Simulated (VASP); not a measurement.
# MoS2 in VASP: single point with LDA

Aim: the single point of MoS2 with LDA.

Program: VASP 6.6.1. These are calculated values, not measurements. Logs are shortened: lines on timing, memory, paths and dates and some standing lists are left out, and cuts for length are marked.

## (1) The cell of the first run

The cell holds a sheet with vacuum, 3 atoms: a = 3.170 Å, b = 3.170 Å, c = 17.120 Å, α = 90.00°, β = 90.00°, γ = 120.00°.

## (2) Single point, LDA

Contents of INCAR:

```
  PREC = Accurate
  ENCUT = 400
  EDIFF = 1E-6
  ISMEAR = 0
  SIGMA = 0.03
  LREAL = F
  LASPH = T
  NELM = 120
  ALGO = Normal
  ISIF = 2
  LWAVE = F
  LCHARG = F
  LDIPOL = T
  IDIPOL = 3
  DIPOL = 0.5 0.5 0.500
  NBANDS = 20
  GGA_COMPAT = F
  NELMDL = -8
```

Contents of KPOINTS:

```
regular mesh
0
Gamma
  12 12 1
```

Contents of POSCAR:

```
MoS2
1.0
    3.1700000000      0.0000000000      0.0000000000
   -1.5850000000      2.7453005300      0.0000000000
    0.0000000000      0.0000000000     17.1200000000
S Mo
2 1
Direct
    0.6666670000      0.3333330000      0.4088785047
    0.6666670000      0.3333330000      0.5911214953
    0.3333330000      0.6666670000      0.5000000000
```

Potentials or basis: VASP PAW LDA potentials, release 64 (S, Mo_sv).

Run with:

```bash
cat potpaw_LDA.64/S/POTCAR potpaw_LDA.64/Mo_sv/POTCAR > POTCAR
mpirun -np 1 vasp_std > vasp.out
```

OUTCAR:

```text
PREC = Accurate
   ENCUT = 400
   EDIFF = 1E-6
   ISMEAR = 0
   LREAL = F
   LASPH = T
   NELM = 120
   ISIF = 2
   NELMDL = -8

 ion  position               nearest neighbor table
   1  0.667  0.333  0.409-   3 2.40   3 2.40   3 2.40
   2  0.667  0.333  0.591-   3 2.40   3 2.40   3 2.40
   3  0.333  0.667  0.500-   1 2.40   2 2.40   1 2.40   2 2.40   1 2.40   2 2.40

  LATTYP: Found a hexagonal cell.
 ALAT       =     3.1700000000
 C/A-ratio  =     5.4006309148

  Lattice vectors:

 A1 = (   3.1700000000,   0.0000000000,   0.0000000000)
 A2 = (  -1.5850000000,   2.7453005300,   0.0000000000)
 A3 = (   0.0000000000,   0.0000000000,  17.1200000000)

Analysis of symmetry for initial positions (statically):
=====================================================================
 Subroutine PRICEL returns:
 Original cell was already a primitive cell.

 Routine SETGRP: Setting up the symmetry group for a
 hexagonal supercell.

 Subroutine GETGRP returns: Found 12 space group operations
 (whereof 12 operations were pure point group operations)
 out of a pool of 24 trial point group operations.

The static configuration has the point symmetry D_3h.

Analysis of symmetry for dynamics (positions and initial velocities):
=====================================================================
 Subroutine PRICEL returns:
 Original cell was already a primitive cell.

 Routine SETGRP: Setting up the symmetry group for a
 hexagonal supercell.

 Subroutine GETGRP returns: Found 12 space group operations
 (whereof 12 operations were pure point group operations)
 out of a pool of 24 trial point group operations.

The dynamic configuration has the point symmetry D_3h.

 Subroutine INISYM returns: Found 12 space group operations
 (whereof 12 operations are pure point group operations),
 and found     1 'primitive' translations

----------------------------------------------------------------------------------------

                                     Primitive cell

  volume of cell :     148.9886

  direct lattice vectors                    reciprocal lattice vectors
     3.170000000  0.000000000  0.000000000     0.315457413  0.182129422  0.000000000
    -1.585000000  2.745300530  0.000000000     0.000000000  0.364258845  0.000000000
     0.000000000  0.000000000 17.120000000     0.000000000  0.000000000  0.058411215

  length of vectors
[... 81 lines left out ...]
   NSW    =      0    number of steps for IOM
   IBRION =     -1    ionic relax: 0-MD 1-quasi-New 2-CG
   NFREE  =      0    steps in history (QN), initial steepest desc. (CG)
   ISIF   =      2    stress and relaxation
   ISYM   =      2    0-nonsym 1-usesym 2-fastsym
   POTIM  = 0.5000    time-step for ionic-motion
   TEBEG  =    0.0;   TEEND  =   0.0 temperature during run
   PSTRESS=    0.0 pullay stress
   NELECT =      26.0000    total number of electrons
   NUPDOWN=      -1.0000    fix difference up-down
   EMIN   =  10.00;   EMAX   =-10.00  energy-range for DOS
   EFERMI =   0.00;   METHOD = LEGACY
   ISMEAR =     0;   SIGMA  =   0.03  broadening in eV -4-tet -1-fermi 0-gaus
   EFERMI_NEDOS =   21; number of points for ismear=-14 and -15
   IALGO  =     38    algorithm
   IMIX   =      4    mixing-type and parameters
     AMIX     =   0.40;   BMIX     =  1.00
     AMIX_MAG =   1.60;   BMIX_MAG =  1.00
  volume/ion in A,a.u.               =      49.66       335.14
  Fermi-wavevector in a.u.,A,eV,Ry     =   0.914847  1.728810 11.387320  0.836944
  Thomas-Fermi vector in A             =   2.039520
   LORBIT       =      0    0 simple, 1 ext, 2 COOP (PROOUT), +10 PAW based schemes
   GGA     = CA    functional components
   LHFCALC =     F    Hartree Fock is set to
   AEXX    =    0.0000 exact exchange contribution
   IVDW    =     0    specifies the selected vdW correction
   LEPSILON=     F    determine dielectric tensor
   LRPA    =     F    only Hartree local field effects (RPA)
 non-spin polarized calculation
 Gauss-broadening in eV      SIGMA  =   0.03
  energy-cutoff  :      400.00
  volume of cell :      148.99
 maximum number of plane-waves:      2733
 NGX is ok and might be reduce to    24

 number of electron      26.0000000 magnetization

 dipolmoment           0.000000      0.000000     -0.000000 electrons x Angstroem

 Free energy of the ion-electron system (eV)
  ---------------------------------------------------
  ext. energy  EPLUGINS =         0.00000000
  ---------------------------------------------------
  free energy    TOTEN  =       -24.33239032 eV

  energy without entropy =      -24.33239032  energy(sigma->0) =      -24.33239032

 E-fermi :  -1.2905     XC(G=0):  -4.5769

 val. band max:       -1.5628998574   @ k =   0.3333   0.3333   0.0000
 cond. band min:       0.1575685576   @ k =   0.3333   0.3333   0.0000
 fundamental gap:      1.7204684150
 Fermi energy:        -1.2904702483

 k-point     1 :       0.0000    0.0000    0.0000
  band No.  band energies     occupation
      1     -62.0211      2.00000
      2     -36.3764      2.00000
      3     -36.1407      2.00000
      4     -36.1407      2.00000
      5     -15.5891      2.00000
      6     -14.2536      2.00000
[... 426 lines left out ...]
     19       6.0006      0.00000
     20       7.9787      0.00000

------------------------ aborting loop because EDIFF is reached ----------------------------------------

 vacuum level on the upper side and lower side of the slab       (xc-potential included)        -0.112        -0.112

  FORCE on cell =-STRESS in cart. coord.  units (eV):
  Direction    XX          YY          ZZ          XY          YZ          ZX
  --------------------------------------------------------------------------------------
  -------------------------------------------------------------------------------------
  Total       -1.9942267     -1.9942267     -1.5025527      0.0000000      0.0000000      0.0000000
  in kB      -21.4453028    -21.4453028    -16.1579921      0.0000000      0.0000000      0.0000000
  external PRESSURE =     -19.6828659 kB  Pullay stress =       0.0000000 kB

 VOLUME and BASIS-vectors are now :
 -----------------------------------------------------------------------------
  energy-cutoff  :      400.00
  volume of cell :      148.99
      direct lattice vectors                 reciprocal lattice vectors
     3.170000000  0.000000000  0.000000000     0.315457413  0.182129422  0.000000000
    -1.585000000  2.745300530  0.000000000     0.000000000  0.364258845  0.000000000
     0.000000000  0.000000000 17.120000000     0.000000000  0.000000000  0.058411215

 POSITION                                       TOTAL-FORCE (eV/Angst)
 -----------------------------------------------------------------------------------
      1.58500      0.91510      7.00000         0.000000      0.000000      0.451284
      1.58500      0.91510     10.12000         0.000000      0.000000     -0.451284
     -0.00000      1.83020      8.56000        -0.000000     -0.000000      0.000000
 -----------------------------------------------------------------------------------
    total drift:                                0.001282     -0.000740      0.000000

  FREE ENERGIE OF THE ION-ELECTRON SYSTEM (eV)
  ---------------------------------------------------
  free  energy   TOTEN  =       -24.3323903192 eV

  energy  without entropy=      -24.3323903192  energy(sigma->0) =      -24.33239032

 vacuum level on the upper side and lower side of the slab         4.542         4.542
```

OSZICAR:

```text
N       E                     dE             d eps       ncg     rms          rms(c)
DAV:   1     0.140149475135E+03    0.14015E+03   -0.12596E+04   976   0.872E+02
DAV:   2    -0.172165219970E+02   -0.15737E+03   -0.15457E+03  1024   0.234E+02
DAV:   3    -0.256812762387E+02   -0.84648E+01   -0.83589E+01   912   0.494E+01
DAV:   4    -0.258543648217E+02   -0.17309E+00   -0.17283E+00   988   0.744E+00
[... 16 lines left out ...]
DAV:  21    -0.243323666089E+02   -0.27942E-04   -0.84959E-07   732   0.344E-03    0.179E-03
DAV:  22    -0.243323835065E+02   -0.16898E-04   -0.10307E-06   772   0.333E-03    0.760E-04
DAV:  23    -0.243323882527E+02   -0.47461E-05   -0.20499E-07   720   0.142E-03    0.395E-04
DAV:  24    -0.243323901528E+02   -0.19002E-05   -0.98390E-08   656   0.863E-04    0.114E-04
DAV:  25    -0.243323903192E+02   -0.16633E-06   -0.40552E-09   592   0.263E-04
   1 F= -.24332390E+02 E0= -.24332390E+02  d E =-.362156E-39
```

It took 26 s on 1 thread of Intel Xeon 8481C, shared host; peak memory 0.21 GiB.

What came out:

```yaml
Free_energy: -24.3324 eV
Largest_force: 0.451 eV/Å
Band_gap_on_the_k_mesh: 1.72 eV
```

Forces in eV/Å, atoms in the order of the input:
```
S    0.000  0.000  0.451
S    0.000  0.000 -0.451
Mo   0.000  0.000  0.000
```

Levels at points of the mesh, in eV from the valence-band top:
```
           k point  band 11  band 12  band 13  band 14  band 15  band 16
(0.00, 0.00, 0.00)    -1.47    -1.47    -0.01     2.82     2.82     3.09
(0.50, 0.00, 0.00)    -1.84    -0.90    -0.60     2.31     2.82     3.89
```
